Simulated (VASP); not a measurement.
Set up this calculation in VASP 6.6.1, as the native input.

| Quantity | Value |
| --- | --- |
| Task | single point |
| Functional | PBE |
| Potentials or basis | VASP PAW PBE potentials, release 64 (Mg, O) |
| Cutoff | 520 eV |
| k mesh | 16 × 16 × 16 |
| Occupations | fermi-dirac, width 0.05 eV |
| Spin | no spin polarisation |
| Dipole correction | no |
| Further INCAR settings | ALGO = Normal; EDIFF = 1e-06; NBANDS = 11 |

The structure of MgO (rocksalt type) lies in POSCAR:

```
MgO
1.0
    0.0000000000      2.0838691604      2.0838691604
    2.0838691604      0.0000000000      2.0838691604
    2.0838691604      2.0838691604      0.0000000000
Mg O
1 1
Direct
    0.0000000000      0.0000000000      0.0000000000
    0.5000000000      0.5000000000      0.5000000000
```

This cell differs from its parent crystal: volume scaled by 0.9405.

One way to write it, as run:

INCAR

```
PREC = Accurate
ENCUT = 520
EDIFF = 1E-6
ISMEAR = -1
SIGMA = 0.05
LREAL = F
LASPH = T
NELM = 80
ALGO = Normal
ISIF = 2
LWAVE = F
LCHARG = F
GGA = PE
NBANDS = 11
```

KPOINTS

```
Automatic mesh
0
Gamma
  16 16 16
```

Potentials or basis: VASP PAW PBE potentials, release 64 (Mg, O).

The run is started by

```sh
$ cat potpaw_PBE.64/Mg/POTCAR potpaw_PBE.64/O/POTCAR > POTCAR
$ mpirun -np 1 vasp_std > vasp.out
```

It gave:

| Quantity | Value |
| --- | --- |
| Pressure | 9.7 GPa |
| Band gap on the k mesh | 5.04 eV, direct |

Run time: 17 s on 1 thread of Intel Xeon 6975P-C, on a shared host, peak memory 0.16 GiB.
